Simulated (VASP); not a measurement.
A run of VASP 6.6.1:

The input INCAR:

```
ALGO = Normal
EDIFF = 1E-6
ENCUT = 600
GGA = PS
GGA_COMPAT = F
ISIF = 2
ISMEAR = 0
LASPH = T
LCHARG = F
LMAXMIX = 4
LORBIT = 11
LORBMOM = T
LREAL = F
LSORBIT = T
LWAVE = F
MAGMOM = 0 0 0 0 0 0 0 0 0 0 0 0 0 0 0
NBANDS = 55
NELM = 200
PREC = Accurate
SIGMA = 0.02
```

The input KPOINTS:

```
k-points
0
Gamma
  6 6 6
```

POSCAR

```
SrTiO3
1.0
    3.8914158867      0.0000000000      0.0000000000
    0.0000000000      3.8914158867      0.0000000000
    0.0000000000      0.0000000000      3.8914158867
Sr O Ti
1 3 1
Direct
    0.0000000000      0.0000000000      0.0000000000
    0.5000000000      0.5000000000      0.0000000000
    0.0000000000      0.5000000000      0.5000000000
    0.5000000000      0.0000000000      0.5000000000
    0.5000000000      0.5000000000      0.5000000000
```

Potentials or basis: VASP PAW PBE potentials, release 64 (Sr_sv, O, Ti_sv).

Launch:

```sh
$ cat potpaw_PBE.64/Sr_sv/POTCAR potpaw_PBE.64/O/POTCAR potpaw_PBE.64/Ti_sv/POTCAR > POTCAR
$ mpirun -np 1 vasp_ncl > vasp.out
```

Hardware: 1 thread of Oxide Virtual Turin-like Processor, on a shared host.

How long does it take, and how much memory?

Run time: 4.6 min on 1 thread of Oxide Virtual Turin-like Processor, with other jobs on the host, peak memory 0.35 GiB. Counts: scf iterations 17, k points 20.
